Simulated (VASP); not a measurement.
Write the native input for VASP 6.6.1 that does the following.

```
Task                   : electric field gradients
Functional             : LDA
Potentials or basis    : VASP PAW LDA potentials, release 64 (Sb)
Cutoff                 : 400 eV
k mesh                 : 10 × 10 × 10
Occupations            : fermi-dirac, width 0.05 eV
Spin                   : no spin polarisation
Dipole correction      : no
Further INCAR settings : ALGO = Normal; EDIFF = 1e-08; NBANDS = 12
```

The structure of Sb lies in POSCAR:

```
Sb
1.0
    0.0000000000      3.4934453119      3.4934453119
    3.4934453119      0.0000000000      3.4934453119
    3.4934453119      3.4934453119      0.0000000000
Sb
2
Direct
    0.0000000000      0.0000000000      0.0000000000
    0.2500000000      0.2500000000      0.2500000000
```

This isn't the form of Sb at room conditions, which is rhombohedral.

The input as run:

INCAR

```
ALGO     = Normal         # electronic algorithm
EDIFF    = 1E-8           # SCF threshold, eV
ENCUT    = 400            # plane-wave cutoff, eV
GGA_COMPAT= F            
ISIF     = 2              # what is computed and relaxed
ISMEAR   = -1             # smearing method
LASPH    = T              # aspherical terms in the spheres
LCHARG   = F              # write CHGCAR
LEFG     = T            
LREAL    = F              # projectors in reciprocal space
LWAVE    = F              # write WAVECAR
NBANDS   = 12             # bands
NELM     = 120            # most SCF steps
PREC     = Accurate       # precision mode
SIGMA    = 0.05           # smearing width, eV
```

KPOINTS

```
k-points
0
Gamma
  10 10 10
```

Potentials or basis: VASP PAW LDA potentials, release 64 (Sb).

Launch:

```console
$ cat potpaw_LDA.64/Sb/POTCAR > POTCAR
$ mpirun -np 1 vasp_std > vasp.out
```

It gave:

```yaml
Pressure: -2.3 GPa
Band_gap_on_the_k_mesh: zero (bands 5 and 6 overlap by 1.05 eV)
Largest_electric_field_gradient_by_atom: under 0.05 V/Å² on every atom
```

Caveat: spin-orbit coupling is left out, which moves the levels of the heavy elements.

Wall time 19 s on 1 thread of Intel(R) Xeon(R) Processor (Emerald Rapids) (shared host), peak memory 0.16 GiB.
